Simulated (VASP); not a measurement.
In3Sb, 4 atoms in the cell. It takes space group Fm-3m (No. 225, cubic). Conventional cell: a = 7.460 Å, b = 7.460 Å, c = 7.460 Å, α = 90.00°, β = 90.00°, γ = 90.00°. Sb (site symmetry m-3m) has 14 In at 3.23 to 3.73 Å within 4.2 Å. Within 4.2 Å of In (site symmetry m-3m) lie 8 In at 3.23 Å and 6 Sb at 3.73 Å. In (site symmetry -43m) has 4 Sb at 3.23 Å and 10 In at 3.23 to 3.73 Å within 4.2 Å. 

```yaml
Program: VASP 6.6.1
Task: relaxation of cell and atoms
Functional: PBEsol
Potentials_or_basis: VASP PAW PBE potentials, release 64 (Sb, In_d)
Cutoff: 500 eV
k_mesh: 3 × 3 × 3
Occupations: fermi-dirac, width 0.01 eV
Spin: no spin polarisation
Dipole_correction: no
Further_INCAR_settings: ALGO = Normal; EDIFF = 1e-07; IBRION = 2; EDIFFG = -0.03; NSW = 80; ISIF = 3
```

Potentials or basis: VASP PAW PBE potentials, release 64 (Sb, In_d).

Command:

```sh
$ cat potpaw_PBE.64/Sb/POTCAR potpaw_PBE.64/In_d/POTCAR > POTCAR
$ mpirun -np 1 vasp_std > vasp.out
```

Hardware: 1 thread of AMD EPYC (Zen 3), on a shared host.

Task: Estimate the wall time of this run.

Result: Run time: 29 s on 1 thread of AMD EPYC (Zen 3) (shared host), peak memory 0.2 GiB. Counts: scf iterations 14, k points 4, ion steps 1.
